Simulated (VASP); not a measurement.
# Br (Im-3m) in VASP: a series of runs

Br is run at these levels: PBE; tasks: electric field gradients.

All numbers are computed with VASP 6.6.1; they aren't measurements. Logs are shortened: lines on timing, memory, paths and dates and some standing lists are left out, and cuts for length are marked.

## Step 1: The cell of the first run

It takes space group Im-3m (No. 229, cubic). The conventional cell has a = 3.715 Å, b = 3.715 Å, c = 3.715 Å, α = 90.00°, β = 90.00°, γ = 90.00°. Within 4.2 Å of Br (site symmetry m-3m) lie 14 Br at 3.22 to 3.72 Å.

## Step 2: Electric field gradients, PBE (volume scaled by 0.96)

Input file INCAR:

```
PREC = Accurate
ENCUT = 520
EDIFF = 1E-8
ISMEAR = -1
SIGMA = 0.05
LREAL = F
LASPH = T
NELM = 80
ALGO = Normal
ISIF = 2
LWAVE = F
LCHARG = F
GGA = PE
LEFG = T
NBANDS = 10
```

Input file KPOINTS:

```
Automatic mesh
0
Gamma
  20 20 20
```

Input file POSCAR:

```
Br
1.0
   -1.8576185302      1.8576185302      1.8576185302
    1.8576185302     -1.8576185302      1.8576185302
    1.8576185302      1.8576185302     -1.8576185302
Br
1
Direct
    0.0000000000      0.0000000000      0.0000000000
```

Potentials or basis: VASP PAW PBE potentials, release 64 (Br).

Command:

```sh
$ cat potpaw_PBE.64/Br/POTCAR > POTCAR
$ mpirun -np 1 vasp_std > vasp.out
```

OUTCAR:

```text
PREC = Accurate
   ENCUT = 520
   EDIFF = 1E-8
   ISMEAR = -1
   LREAL = F
   LASPH = T
   NELM = 80
   ISIF = 2
   GGA = PE

 ion  position               nearest neighbor table
   1  0.000  0.000  0.000-

  LATTYP: Found a body centered cubic cell.
 ALAT       =     3.7152370604

  Lattice vectors:

 A1 = (  -1.8576185302,   1.8576185302,   1.8576185302)
 A2 = (   1.8576185302,  -1.8576185302,   1.8576185302)
 A3 = (   1.8576185302,   1.8576185302,  -1.8576185302)

Analysis of symmetry for initial positions (statically):
=====================================================================
 Subroutine PRICEL returns:
 Original cell was already a primitive cell.

 Routine SETGRP: Setting up the symmetry group for a
 body centered cubic supercell.

 Subroutine GETGRP returns: Found 48 space group operations
 (whereof 48 operations were pure point group operations)
 out of a pool of 48 trial point group operations.

The static configuration has the point symmetry O_h .

Analysis of symmetry for dynamics (positions and initial velocities):
=====================================================================
 Subroutine PRICEL returns:
 Original cell was already a primitive cell.

 Routine SETGRP: Setting up the symmetry group for a
 body centered cubic supercell.

 Subroutine GETGRP returns: Found 48 space group operations
 (whereof 48 operations were pure point group operations)
 out of a pool of 48 trial point group operations.

The dynamic configuration has the point symmetry O_h .

 Subroutine INISYM returns: Found 48 space group operations
 (whereof 48 operations are pure point group operations),
 and found     1 'primitive' translations

----------------------------------------------------------------------------------------

                                     Primitive cell

  volume of cell :      25.6407

  direct lattice vectors                    reciprocal lattice vectors
    -1.857618530  1.857618530  1.857618530     0.000000000  0.269161828  0.269161828
     1.857618530 -1.857618530  1.857618530     0.269161828  0.000000000  0.269161828
     1.857618530  1.857618530 -1.857618530     0.269161828  0.269161828  0.000000000
[... 113 lines left out ...]
 non-spin polarized calculation
  energy-cutoff  :      520.00
  volume of cell :       25.64
 maximum number of plane-waves:       706
   NGX = 11   NGY = 11   NGZ = 11

 number of electron       7.0000001 magnetization

 Free energy of the ion-electron system (eV)
  ---------------------------------------------------
  ext. energy  EPLUGINS =         0.00000000
  ---------------------------------------------------
  free energy    TOTEN  =        -1.01356478 eV

  energy without entropy =       -0.99696298  energy(sigma->0) =       -1.00526388

 E-fermi :   1.9691     XC(G=0):  -9.4352

 val. band max:        1.9684126548   @ k =   0.3500   0.2000   0.0000
 cond. band min:       1.9812971203   @ k =   0.2500   0.2500   0.0000
 fundamental gap:      0.0128844655
 Fermi energy:         1.9691190400

 k-point     1 :       0.0000    0.0000    0.0000
  band No.  band energies     occupation
      1     -13.6045      2.00000
      2       2.7482      0.00000
      3       2.7482      0.00000
      4       2.7482      0.00000
      5       9.9904      0.00000
      6      14.6592      0.00000
      7      14.6592      0.00000
      8      14.6592      0.00000
      9      17.3680      0.00000
     10      17.3680      0.00000
[... 287 lines left out ...]
 k-point    24 :       0.2500    0.1000   -0.0000
  band No.  band energies     occupation
      1     -12.6191      2.00000
      2      -1.1607      2.00000
      3       1.4033      1.99998
      4       2.3416      0.00116
      5      10.9428      0.00000
      6      12.4364      0.00000
      7      14.8036      0.00000
      8      16.9550      0.00000
      9      18.6435      0.00000
     10      19.9522      0.00000

 [... further k-points ...]
[... 5 lines left out ...]
  --------------------------------------------------------------------------------------
  -------------------------------------------------------------------------------------
  Total        0.2132461      0.2132461      0.2132461      0.0000000     -0.0000000     -0.0000000
  in kB       13.3248415     13.3248415     13.3248415      0.0000000     -0.0000000     -0.0000000
  external PRESSURE =      13.3248415 kB  Pullay stress =       0.0000000 kB

 VOLUME and BASIS-vectors are now :
 -----------------------------------------------------------------------------
  energy-cutoff  :      520.00
  volume of cell :       25.64
      direct lattice vectors                 reciprocal lattice vectors
    -1.857618530  1.857618530  1.857618530     0.000000000  0.269161828  0.269161828
     1.857618530 -1.857618530  1.857618530     0.269161828  0.000000000  0.269161828
     1.857618530  1.857618530 -1.857618530     0.269161828  0.269161828  0.000000000

 POSITION                                       TOTAL-FORCE (eV/Angst)
 -----------------------------------------------------------------------------------
      0.00000      0.00000      0.00000         0.000000      0.000000     -0.000000
 -----------------------------------------------------------------------------------
    total drift:                                0.000000      0.000000     -0.000000

  FREE ENERGIE OF THE ION-ELECTRON SYSTEM (eV)
  ---------------------------------------------------
  free  energy   TOTEN  =        -1.0135647750 eV

  energy  without entropy=       -0.9969629773  energy(sigma->0) =       -1.00526388

 Electric field gradients (V/A^2)
---------------------------------------------------------------------
 ion       V_xx      V_yy      V_zz      V_xy      V_xz      V_yz
---------------------------------------------------------------------
   1      -0.000    -0.000     0.000    -0.001    -0.001    -0.001
---------------------------------------------------------------------

 Electric field gradients after diagonalization (V/A^2)
 (convention: |V_zz| > |V_xx| > |V_yy|)
----------------------------------------------------------------------
 ion       V_xx      V_yy      V_zz     asymmetry (V_yy - V_xx)/ V_zz
----------------------------------------------------------------------
   1       0.001     0.001    -0.002       0.000
----------------------------------------------------------------------

           NMR quadrupolar parameters

 Cq : quadrupolar parameter    Cq=e*Q*V_zz/h
 eta: asymmetry parameters     (V_yy - V_xx)/ V_zz
 Q  : nuclear electric quadrupole moment in mb (millibarn)
----------------------------------------------------------------------
 ion       Cq(MHz)       eta       Q (mb)
----------------------------------------------------------------------
   1      -0.000       0.000       1.000
----------------------------------------------------------------------
```

Wall time 17 s (1 thread of Intel Xeon Platinum 8488C (Sapphire Rapids), shared host); peak memory 0.18 GiB.

Results:

```
Free energy : -1.0136 eV
Pressure    : 1.3 GPa
```

Levels at points of the mesh, in eV from the Fermi level:
| k point | band 1 | band 2 | band 3 | band 4 | band 5 | band 6 | band 7 | band 8 |
| --- | --- | --- | --- | --- | --- | --- | --- | --- |
| (0.00, 0.00, 0.00) | -15.57 | 0.78 | 0.78 | 0.78 | 8.02 | 12.69 | 12.69 | 12.69 |
| (0.50, 0.00, 0.00) | -14.02 | -4.75 | -0.82 | 0.49 | 7.51 | 9.58 | 16.39 | 16.66 |
| (0.50, 0.50, 0.50) | -13.05 | -2.71 | -2.71 | -2.71 | 6.27 | 6.27 | 20.22 | 20.22 |

Caveat: the cell differs from its parent crystal (volume scaled by 0.96); without QUAD_EFG the Cq values of the log hold for a quadrupole moment of 1 mb, not for the nuclei; an odd number of electrons without spin polarisation forces a metal; a magnetic or distorted state may lie lower.

## Step 3: Electric field gradients, PBE

This run uses another cell than the first one, of 26.71 Å³/atom, 1.042 times its volume.

Input file INCAR:

```
ALGO = Normal ; EDIFF = 1E-8
ENCUT = 520 ; GGA = PE
ISIF = 2 ; ISMEAR = -1
LASPH = T ; LCHARG = F
LEFG = T ; LREAL = F
LWAVE = F ; NBANDS = 10
NELM = 100 ; PREC = Accurate
SIGMA = 0.05
```

Input file KPOINTS:

```
k-points
0
Gamma
  20 20 20
```

Input file POSCAR:

```
Br
1.0
   -1.8830685219      1.8830685219      1.8830685219
    1.8830685219     -1.8830685219      1.8830685219
    1.8830685219      1.8830685219     -1.8830685219
Br
1
Direct
    0.0000000000      0.0000000000      0.0000000000
```

Potentials or basis: VASP PAW PBE potentials, release 64 (Br).

Command:

```sh
$ cat potpaw_PBE.64/Br/POTCAR > POTCAR
$ mpirun -np 1 vasp_std > vasp.out
```

OUTCAR:

```text
EDIFF = 1E-8
   ENCUT = 520
   GGA = PE
   ISIF = 2
   ISMEAR = -1
   LASPH = T
   LREAL = F
   NELM = 100
   PREC = Accurate

 ion  position               nearest neighbor table
   1  0.000  0.000  0.000-

  LATTYP: Found a body centered cubic cell.
 ALAT       =     3.7661370438

  Lattice vectors:

 A1 = (  -1.8830685219,   1.8830685219,   1.8830685219)
 A2 = (   1.8830685219,  -1.8830685219,   1.8830685219)
 A3 = (   1.8830685219,   1.8830685219,  -1.8830685219)

Analysis of symmetry for initial positions (statically):
=====================================================================
 Subroutine PRICEL returns:
 Original cell was already a primitive cell.

 Routine SETGRP: Setting up the symmetry group for a
 body centered cubic supercell.

 Subroutine GETGRP returns: Found 48 space group operations
 (whereof 48 operations were pure point group operations)
 out of a pool of 48 trial point group operations.

The static configuration has the point symmetry O_h .

Analysis of symmetry for dynamics (positions and initial velocities):
=====================================================================
 Subroutine PRICEL returns:
 Original cell was already a primitive cell.

 Routine SETGRP: Setting up the symmetry group for a
 body centered cubic supercell.

 Subroutine GETGRP returns: Found 48 space group operations
 (whereof 48 operations were pure point group operations)
 out of a pool of 48 trial point group operations.

The dynamic configuration has the point symmetry O_h .

 Subroutine INISYM returns: Found 48 space group operations
 (whereof 48 operations are pure point group operations),
 and found     1 'primitive' translations

----------------------------------------------------------------------------------------

                                     Primitive cell

  volume of cell :      26.7090

  direct lattice vectors                    reciprocal lattice vectors
    -1.883068522  1.883068522  1.883068522     0.000000000  0.265524060  0.265524060
     1.883068522 -1.883068522  1.883068522     0.265524060  0.000000000  0.265524060
     1.883068522  1.883068522 -1.883068522     0.265524060  0.265524060  0.000000000

  length of vectors
     3.261570354  3.261570354  3.261570354     0.375507727  0.375507727  0.375507727

  position of ions in fractional coordinates (direct lattice)
     0.000000000  0.000000000  0.000000000

  ion indices of the primitive-cell ions
   primitive index   ion index
                 1           1

----------------------------------------------------------------------------------------

 KPOINTS: k-points

Automatic generation of k-mesh.
 Grid dimensions read from file:
 generate k-points for:   20   20   20

 Generating k-lattice:

[... 62 lines left out ...]
   LREAL  =      F    real-space projection
   EDIFFG = 0.1E-06   stopping-criterion for IOM
   NSW    =      0    number of steps for IOM
   IBRION =     -1    ionic relax: 0-MD 1-quasi-New 2-CG
   NFREE  =      0    steps in history (QN), initial steepest desc. (CG)
   ISIF   =      2    stress and relaxation
   ISYM   =      2    0-nonsym 1-usesym 2-fastsym
   POTIM  = 0.5000    time-step for ionic-motion
   TEBEG  =    0.0;   TEEND  =   0.0 temperature during run
   PSTRESS=    0.0 pullay stress
   NELECT =       7.0000    total number of electrons
   NUPDOWN=      -1.0000    fix difference up-down
   EMIN   =  10.00;   EMAX   =-10.00  energy-range for DOS
   EFERMI =   0.00;   METHOD = LEGACY
   ISMEAR =    -1;   SIGMA  =   0.05  broadening in eV -4-tet -1-fermi 0-gaus
   EFERMI_NEDOS =   21; number of points for ismear=-14 and -15
   IALGO  =     38    algorithm
   IMIX   =      4    mixing-type and parameters
     AMIX     =   0.40;   BMIX     =  1.00
     AMIX_MAG =   1.60;   BMIX_MAG =  1.00
  volume/ion in A,a.u.               =      26.71       180.24
  Fermi-wavevector in a.u.,A,eV,Ry     =   1.047662  1.979795 14.933709  1.097597
  Thomas-Fermi vector in A             =   2.182552
   LORBIT       =      0    0 simple, 1 ext, 2 COOP (PROOUT), +10 PAW based schemes
   GGA     = PE    functional components
   LHFCALC =     F    Hartree Fock is set to
   AEXX    =    0.0000 exact exchange contribution
   IVDW    =     0    specifies the selected vdW correction
   LEPSILON=     F    determine dielectric tensor
   LRPA    =     F    only Hartree local field effects (RPA)
 non-spin polarized calculation
  energy-cutoff  :      520.00
  volume of cell :       26.71
 maximum number of plane-waves:       736
   NGX = 13   NGY = 13   NGZ = 13

 number of electron       6.9999998 magnetization

 Free energy of the ion-electron system (eV)
  ---------------------------------------------------
  ext. energy  EPLUGINS =         0.00000000
  ---------------------------------------------------
  free energy    TOTEN  =        -1.01797946 eV

  energy without entropy =       -1.00034549  energy(sigma->0) =       -1.00916247

 E-fermi :   1.5275     XC(G=0):  -9.2423

 val. band max:        1.5230390954   @ k =  -0.2500   0.3000   0.1000
 cond. band min:       1.5302809245   @ k =   0.3500   0.2000  -0.0000
 fundamental gap:      0.0072418291
 Fermi energy:         1.5275267032

 k-point     1 :       0.0000    0.0000    0.0000
  band No.  band energies     occupation
      1     -13.7847      2.00000
      2       2.2453      0.00000
      3       2.2453      0.00000
      4       2.2453      0.00000
      5       9.3231      0.00000
      6      14.2021      0.00000
      7      14.2021      0.00000
      8      14.2021      0.00000
      9      16.8380      0.00000
     10      16.8380      0.00000
[... 287 lines left out ...]
 k-point    24 :       0.2500    0.1000    0.0000
  band No.  band energies     occupation
      1     -12.8850      2.00000
      2      -1.4238      2.00000
      3       1.0030      1.99994
      4       1.8751      0.00191
      5      10.4932      0.00000
      6      12.0343      0.00000
      7      14.1649      0.00000
      8      16.3827      0.00000
      9      18.0579      0.00000
     10      19.2556      0.00000

 [... further k-points ...]
[... 5 lines left out ...]
  --------------------------------------------------------------------------------------
  -------------------------------------------------------------------------------------
  Total        0.0062821      0.0062821      0.0062821      0.0000000      0.0000000     -0.0000000
  in kB        0.3768379      0.3768379      0.3768379      0.0000000      0.0000000     -0.0000000
  external PRESSURE =       0.3768379 kB  Pullay stress =       0.0000000 kB

 VOLUME and BASIS-vectors are now :
 -----------------------------------------------------------------------------
  energy-cutoff  :      520.00
  volume of cell :       26.71
      direct lattice vectors                 reciprocal lattice vectors
    -1.883068522  1.883068522  1.883068522     0.000000000  0.265524060  0.265524060
     1.883068522 -1.883068522  1.883068522     0.265524060  0.000000000  0.265524060
     1.883068522  1.883068522 -1.883068522     0.265524060  0.265524060  0.000000000

 POSITION                                       TOTAL-FORCE (eV/Angst)
 -----------------------------------------------------------------------------------
      0.00000      0.00000      0.00000         0.000000     -0.000000     -0.000000
 -----------------------------------------------------------------------------------
    total drift:                                0.000000      0.000000     -0.000000

  FREE ENERGIE OF THE ION-ELECTRON SYSTEM (eV)
  ---------------------------------------------------
  free  energy   TOTEN  =        -1.0179794578 eV

  energy  without entropy=       -1.0003454876  energy(sigma->0) =       -1.00916247

 Electric field gradients (V/A^2)
---------------------------------------------------------------------
 ion       V_xx      V_yy      V_zz      V_xy      V_xz      V_yz
---------------------------------------------------------------------
   1       0.000     0.000    -0.000    -0.000    -0.000    -0.000
---------------------------------------------------------------------

 Electric field gradients after diagonalization (V/A^2)
 (convention: |V_zz| > |V_xx| > |V_yy|)
----------------------------------------------------------------------
 ion       V_xx      V_yy      V_zz     asymmetry (V_yy - V_xx)/ V_zz
----------------------------------------------------------------------
   1       0.000     0.000    -0.001       0.000
----------------------------------------------------------------------

           NMR quadrupolar parameters

 Cq : quadrupolar parameter    Cq=e*Q*V_zz/h
 eta: asymmetry parameters     (V_yy - V_xx)/ V_zz
 Q  : nuclear electric quadrupole moment in mb (millibarn)
----------------------------------------------------------------------
 ion       Cq(MHz)       eta       Q (mb)
----------------------------------------------------------------------
   1      -0.000       0.000       1.000
----------------------------------------------------------------------
```

OSZICAR:

```text
N       E                     dE             d eps       ncg     rms          rms(c)
DAV:   1     0.204447955741E+02    0.20445E+02   -0.29285E+03  5128   0.542E+02
DAV:   2    -0.206831399896E+00   -0.20652E+02   -0.20130E+02  6668   0.957E+01
DAV:   3    -0.101453087869E+01   -0.80770E+00   -0.78112E+00  6236   0.173E+01
DAV:   4    -0.101703510044E+01   -0.25042E-02   -0.25033E-02  6124   0.118E+00
DAV:   5    -0.101704132948E+01   -0.62290E-05   -0.62291E-05  6078   0.574E-02    0.352E+00
DAV:   6    -0.101734024596E+01   -0.29892E-03   -0.12834E-03  5952   0.199E-01    0.215E+00
DAV:   7    -0.101799372235E+01   -0.65348E-03   -0.21468E-03  5752   0.269E-01    0.561E-02
DAV:   8    -0.101797728796E+01    0.16434E-04   -0.11595E-04  5750   0.522E-02    0.746E-03
DAV:   9    -0.101797888555E+01   -0.15976E-05   -0.26188E-06  5928   0.113E-02    0.370E-03
DAV:  10    -0.101797939781E+01   -0.51226E-06   -0.68215E-07  5926   0.548E-03    0.183E-03
DAV:  11    -0.101797944552E+01   -0.47711E-07   -0.89122E-08  5978   0.175E-03    0.321E-04
DAV:  12    -0.101797945605E+01   -0.10529E-07   -0.16491E-09  3236   0.295E-04    0.154E-04
DAV:  13    -0.101797945779E+01   -0.17423E-08   -0.29706E-10  2880   0.103E-04
   1 F= -.10179795E+01 E0= -.10091625E+01  d E =-.176340E-01
```

It took 18 s on 1 thread of Intel Xeon Platinum 8488C (Sapphire Rapids), shared host; peak memory 0.18 GiB.

What came out:

```
Free energy : -1.0180 eV
Pressure    : 0.0 GPa
```

Caveat: without QUAD_EFG the Cq values of the log hold for a quadrupole moment of 1 mb, not for the nuclei; an odd number of electrons without spin polarisation forces a metal; a magnetic or distorted state may lie lower.
